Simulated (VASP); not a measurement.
## Ca2TeSe: single point with r2SCAN

Ca2TeSe:

```
Se Te Ca
1.0
     2.17460    1.25551    7.12899
    -2.17460    1.25551    7.12899
     0.00000   -2.51102    7.12899
Se Te Ca
1 1 2
Direct
  0.00000 0.00000 0.00000
  0.50000 0.50000 0.50000
  0.25538 0.25538 0.25538
  0.74462 0.74462 0.74462
```

```yaml
Program: VASP 6.6.1
Task: single point
Functional: r2SCAN
Potentials_or_basis: VASP PAW PBE potentials, release 64 (Se, Te, Ca_sv)
Cutoff: 520 eV
k_mesh: 8 × 8 × 8
Occupations: gaussian, width 0.01 eV
Spin: no spin polarisation
Dipole_correction: no
Further_INCAR_settings: ALGO = Normal; EDIFF = 1e-06; NBANDS = 24
```

- Pressure: 0.2 GPa
- Largest force: 0.009 eV/Å
- Band gap on the k mesh: 1.95 eV (least direct gap 2.85 eV)

Forces on the atoms (eV/Å):
```
Se   0.000  0.000  0.000
Te   0.000  0.000  0.000
Ca   0.000  0.000  0.009
Ca   0.000  0.000 -0.009
```

Levels at points of the mesh, in eV from the valence-band top:
```tsv
k point	band 14	band 15	band 16	band 17	band 18	band 19
(0.00, 0.00, 0.00)	-0.30	0.00	0.00	3.32	3.54	3.54
(0.50, 0.00, 0.00)	-1.78	-1.75	-0.91	3.10	3.44	5.31
(0.50, 0.50, 0.00)	-1.51	-1.22	-0.90	1.95	4.22	4.72
(0.50, 0.50, 0.50)	-1.47	-0.35	-0.35	3.51	3.73	4.08
```

Run time: 16 min on 1 thread of Intel(R) Xeon(R) 6975P-C (Granite Rapids), with other jobs on the host, peak memory 0.59 GiB.

Caveat: the PAW data sets were made with another functional, which shifts forces and pressure a little; spin-orbit coupling is left out, which moves the levels of the heavy elements. A k mesh can miss the band edges.
